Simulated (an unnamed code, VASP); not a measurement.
# SiAs3: VASP beside the unnamed code

```
Si As
1.0
     4.20195    0.00000    0.00000
     0.00000    4.20195    0.00000
     0.00000    0.00000    4.20195
Si As
1 3
Direct
  0.00000 0.00000 0.00000
  0.00000 0.50000 0.50000
  0.50000 0.00000 0.50000
  0.50000 0.50000 0.00000
```

Alike in both runs: functional PBE; k mesh 12 × 12 × 12; occupations gaussian, width 0.1 eV; no spin polarisation.

The unnamed code relaxed the structure, and its values are those at the end. VASP's run is a single point on that final structure, the one shown.

|  | VASP | unnamed code |
| --- | --- | --- |
| version | VASP 6.6.1 | unnamed code |
| potentials or method | VASP PAW PBE potentials, release 64 (Si, As) | scalar-relativistic, plane waves, PAW |
| plane-wave cutoff (eV) | 520 | 420 |
| valence electrons in the cell | 19 | 49 |

|  | VASP | unnamed code | unnamed code less VASP |
| --- | --- | --- | --- |
| gap on the k mesh at the Fermi level (eV) | none | none | - |
| pressure (GPa) | 0.0 | 0.0 | -0.07 |

A gap of «none» marks a metal or a gap that the smearing closes. The functional is the same, so the differences come from potentials, cutoffs and numerics. VASP's potentials hold 19 valence electrons a cell and the unnamed code's 49, so a difference there can come from the potentials and not from the codes.

How long it took:

|  | VASP | unnamed code |
| --- | --- | --- |
| wall time | not given | 47 s |
| run on | 1 core | 1 thread |
| processor | virtual AMD Turin | Arm Neoverse V1 |
| launch command | `mpirun -np 1 vasp_std > vasp.out` | `dft run input.yaml --threads 1 --pin off --max-ram 2560MiB --backend cpu --events-out ev --progress --plain --runs-dir out` |

Each run was timed once on a host shared with other jobs, which can slow it. The unnamed code's time covers its whole relaxation, of 4 steps. The unnamed code was a development build. These times show the scale of the cost.
